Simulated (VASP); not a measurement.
## Be: single point with PBEsol

The system is Be.

```xyz
2
Lattice="2.6000 0.0000 0.0000 -1.3000 2.2517 0.0000 0.0000 0.0000 4.2637" Properties=species:S:1:pos:R:3 pbc="T T T"
Be    0.0000    1.5011    1.0659
Be    1.3000    0.7506    3.1978
```

```
Program                : VASP 6.6.1
Task                   : single point
Functional             : PBEsol
Potentials or basis    : VASP PAW PBE potentials, release 64 (Be)
Cutoff                 : 600 eV
k mesh                 : 6 × 6 × 4
Occupations            : gaussian, width 0.1 eV
Spin                   : no spin polarisation
Dipole correction      : no
Further INCAR settings : ALGO = Normal; EDIFF = 1e-06; NBANDS = 9
```

| Item | Value |
| --- | --- |
| Pressure | -26.2 GPa |
| Band gap on the k mesh | zero (bands 2 and 3 overlap by 0.57 eV) |

Stress tensor (GPa, compression positive):
```
-21.76   0.00   0.00
  0.00 -21.76   0.00
  0.00   0.00 -34.95
```

Levels at points of the mesh, in eV from the Fermi level:
| k point | band 1 | band 2 | band 3 | band 4 | band 5 |
| --- | --- | --- | --- | --- | --- |
| (0.00, 0.00, 0.00) | -8.57 | -2.89 | -0.26 | 12.06 | 12.06 |
| (0.50, 0.00, 0.00) | -3.06 | -2.16 | 3.07 | 4.27 | 5.36 |
| (0.00, 0.00, 0.50) | -6.90 | -6.90 | 7.00 | 7.00 | 13.04 |
| (0.50, 0.00, 0.50) | -2.03 | -2.03 | 0.90 | 0.90 | 9.21 |

Wall time 5.1 s on 1 thread of Intel Xeon 8481C (shared host), peak memory 0.14 GiB.

Caveat: the k points lie up to 0.47 Å⁻¹ apart, too coarse for converged energies and pressures of a metal; the PAW data sets were made with another functional, which shifts forces and pressure a little.
